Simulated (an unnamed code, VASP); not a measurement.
**SnSe2 in VASP and in the unnamed code**

The input POSCAR:

```
SnSe2
1.0
    3.7201375206      0.0000000000      0.0000000000
   -1.8600687603      3.2217335984      0.0000000000
    0.0000000000      0.0000000000     30.0650267632
Sn Se
1 2
Direct
    0.0000000000      0.0000000000      0.2993511388
    0.3333333333      0.6666666667      0.3528865582
    0.6666666667      0.3333333333      0.2458157194
```

The input INCAR.step1:

```
PREC = Accurate ; ENCUT = 520
ISMEAR = 0 ; SIGMA = 0.01
LREAL = F ; LASPH = T
NELM = 100 ; LDIPOL = T
IDIPOL = 3 ; DIPOL = 0.5 0.5 0.299
NBANDS = 20 ; GGA = PE
ALGO = Normal ; EDIFF = 1E-4
LWAVE = T ; LCHARG = F
```

INCAR.step2

```
PREC = Accurate ; ENCUT = 520
EDIFF = 1E-7 ; ISMEAR = 0
SIGMA = 0.01 ; LREAL = F
LASPH = T ; NELM = 100
ALGO = Normal ; ISIF = 2
LWAVE = F ; LCHARG = T
LDIPOL = T ; IDIPOL = 3
DIPOL = 0.5 0.5 0.299 ; METAGGA = R2SCAN
LMIXTAU = T ; LELF = T
LVHAR = T ; LVACPOTAV = T
NBANDS = 20 ; ISTART = 1
```

File KPOINTS:

```
regular mesh
0
Gamma
  12 12 1
```

Input for the unnamed code:

```yaml
crystal:
  lattice:
    - [3.7201375206, 0.0, 0.0]
    - [-1.8600687603, 3.2217335984, 0.0]
    - [0.0, 0.0, 30.0650267632]
  atoms:
    - { symbol: Sn, position: [0.0, 0.0, 0.2993511388] }
    - { symbol: Se, position: [0.3333333333, 0.6666666667, 0.3528865582] }
    - { symbol: Se, position: [0.6666666667, 0.3333333333, 0.2458157194] }
  periodic: [true, true, false]
kpoints:
  mp_grid: { grid: [12, 12, 1] }
  band_path:
    path:
      - [0.0, 0.0, 0.0]
      - [0.5, 0.0, 0.0]
      - [0.3333333333, 0.3333333333, 0.0]
      - [0.0, 0.104167, 0.0]
      - [0.0, 0.5, 0.0]
    npoints: 1
hamiltonian:
  xc: r2scan
scf:
  occupations: { method: fixed }
  n_extra_bands: 4
output:
  forces: true
  stress: true
  eigenvalues: true
  write_density: true
  write_potential: true
  elf: true
  volumetric_format: npy
```

Change from the starting cell: hydrostatic strain -3.0%.

Alike in both runs: task single point; functional r2SCAN; k mesh 12 × 12 × 1; no spin polarisation.

|  | VASP | unnamed code |
| --- | --- | --- |
| version | VASP 6.6.1 | unnamed code |
| potentials or method | VASP PAW PBE potentials, release 64 (Sn_d, Se) | plane waves, PAW |
| plane-wave cutoff (eV) | 520 | 500 |
| occupations | gaussian, width 0.01 eV | fixed |
| valence electrons in the cell | 26 | 46 |

```csv
,VASP,unnamed code,unnamed code less VASP
gap on the k mesh at the Fermi level (eV),1.00,1.00,-0.003
rms of the force components (eV/Å),0.010,0.002,-0.0076
```

VASP's potentials were made for PBE, not for r2SCAN. Atom by atom the forces differ by 0.008 eV/Å (rms over components). VASP's potentials hold 26 valence electrons a cell and the unnamed code's 46, so a difference there can come from the potentials and not from the codes. The unnamed code's warnings: xc potential rough in thin density.

How long it took:

- unnamed code: 14 s of wall time on 2 threads of an AMD EPYC 7R13 (Zen 3), started by `dft run input.yaml --threads 2 --pin off --max-ram 20275MiB --backend cpu --events-out ev --progress --plain --runs-dir out`.

Each run was timed once on a shared host, so it is rough. A run may also have computed things that aren't shown. The unnamed code was a development build. These times show the scale of the cost.
